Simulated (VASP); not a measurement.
A run of VASP 6.6.1:

INCAR

```
PREC     = Accurate       # precision mode
ENCUT    = 520            # plane-wave cutoff, eV
EDIFF    = 1E-7           # SCF threshold, eV
ISMEAR   = 0              # smearing method
SIGMA    = 0.05           # smearing width, eV
LREAL    = F              # projectors in reciprocal space
LASPH    = T              # aspherical terms in the spheres
NELM     = 60             # most SCF steps
ALGO     = Normal         # electronic algorithm
ISIF     = 2              # what is computed and relaxed
LWAVE    = F              # write WAVECAR
LCHARG   = T              # write CHGCAR
GGA      = PE             # functional
LELF     = T              # ELF
LVHAR    = T            
NBANDS   = 46             # bands
```

Contents of KPOINTS:

```
Automatic mesh
0
Gamma
  9 9 4
```

Contents of POSCAR:

```
ZnS
1.0
    3.7013647574      0.0000000000      0.0000000000
   -1.8506823787      3.2054759086      0.0000000000
    0.0000000000      0.0000000000     12.8718660802
Zn S
4 4
Direct
    0.0000000000      0.0000000000      0.0000492057
    0.0000000000      0.0000000000      0.5000492057
    0.3333333333      0.6666666667      0.2500242903
    0.6666666667      0.3333333333      0.7500242903
    0.0000000000      0.0000000000      0.1872905901
    0.0000000000      0.0000000000      0.6872905901
    0.3333333333      0.6666666667      0.4376359138
    0.6666666667      0.3333333333      0.9376359138
```

Potentials or basis: VASP PAW PBE potentials, release 64 (Zn, S).

Run with:

```bash
$ cat potpaw_PBE.64/Zn/POTCAR potpaw_PBE.64/S/POTCAR > POTCAR
$ mpirun -np 1 vasp_std > vasp.out
```

Hardware: 1 thread of Intel Xeon 8259CL (shared host).

Task: Estimate the wall time of this run.

Result: Run time: 11 min on 1 thread of Intel Xeon 8259CL, on a shared host, peak memory 0.37 GiB. Counts: scf iterations 17, k points 36.
